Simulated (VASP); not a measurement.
Write the native input for VASP 6.6.1 that does the following.

```
Task                            : G0W0 quasiparticle levels
Functional                      : PBE
Potentials or basis             : VASP PAW PBE potentials, release 64 (Zn_GW, Se_GW)
Cutoff                          : 500 eV
k mesh                          : 6 × 6 × 6
Occupations                     : gaussian, width 0.01 eV
Spin                            : no spin polarisation
Dipole correction               : no
GW scheme                       : G0W0
GW iterations                   : 1
Cutoff of the response function : 180
Frequency points                : 96
Empty bands                     : 249
Further INCAR settings          : ALGO = EVGW0; EDIFF = 1e-08; NBANDS = 258
```

Crystal: ZnSe.

```
CELL_PARAMETERS angstrom
0.00000 2.83242 2.83242
2.83242 0.00000 2.83242
2.83242 2.83242 0.00000
ATOMIC_POSITIONS crystal
Zn 0.00000 0.00000 0.00000
Se 0.25000 0.25000 0.25000
```

These files were run (other wordings do the same):

POSCAR

```
ZnSe
1.0
    0.0000000000      2.8324206844      2.8324206844
    2.8324206844      0.0000000000      2.8324206844
    2.8324206844      2.8324206844      0.0000000000
Zn Se
1 1
Direct
    0.0000000000      0.0000000000      0.0000000000
    0.2500000000      0.2500000000      0.2500000000
```

INCAR.step1

```
SYSTEM = ZnSe
PREC = Accurate ; ENCUT = 500
EDIFF = 1E-8 ; ISMEAR = 0
SIGMA = 0.01 ; LREAL = .FALSE.
LASPH = .TRUE. ; NELM = 100
ALGO = Normal ; LWAVE = .TRUE.
LCHARG = .FALSE. ; GGA = PE
```

INCAR.step2

```
SYSTEM = ZnSe
PREC = Accurate ; ENCUT = 500
EDIFF = 1E-8 ; ISMEAR = 0
SIGMA = 0.01 ; LREAL = .FALSE.
LASPH = .TRUE. ; NELM = 1
ALGO = Exact ; LWAVE = .TRUE.
LCHARG = .FALSE. ; GGA = PE
NBANDS = 258 ; LOPTICS = .TRUE.
ISTART = 1
```

INCAR.step3

```
SYSTEM = ZnSe
PREC = Accurate ; ENCUT = 500
EDIFF = 1E-8 ; ISMEAR = 0
SIGMA = 0.01 ; LREAL = .FALSE.
LASPH = .TRUE. ; ALGO = EVGW0
LWAVE = .FALSE. ; LCHARG = .FALSE.
GGA = PE ; NELMGW = 1
NBANDS = 258 ; ENCUTGW = 180.0
NOMEGA = 96 ; PRECFOCK = Fast
ISTART = 1 ; NBANDSGW = 17
OMEGAMAX = 20
```

KPOINTS

```
regular mesh
0
G
  6 6 6
  0 0 0
```

Potentials or basis: VASP PAW PBE potentials, release 64 (Zn_GW, Se_GW).

Command:

```sh
$ cat potpaw_PBE.64/Zn_GW/POTCAR potpaw_PBE.64/Se_GW/POTCAR > POTCAR
$ cp INCAR.step1 INCAR
$ mpirun -np 1 vasp_std > vasp.out
$ cp INCAR.step2 INCAR
$ mpirun -np 1 vasp_std > vasp.out
$ cp INCAR.step3 INCAR
$ mpirun -np 1 vasp_std > vasp.out
```

Results of the run:

| Property | Result |
| --- | --- |
| Quasiparticle gap | 2.44 eV |
| Least direct quasiparticle gap | 2.44 eV |
| Band gap of the starting levels on the mesh | 1.28 eV |
| Least direct gap of the starting levels on the mesh | 1.28 eV |

Caveat: bands, screening cutoff and mesh are small and nothing is extrapolated, so the quasiparticle values aren't converged.

Wall time 30 min on 1 thread of AMD EPYC 9R45 96-Core Processor (Zen 5) (shared host), peak memory 1.6 GiB.
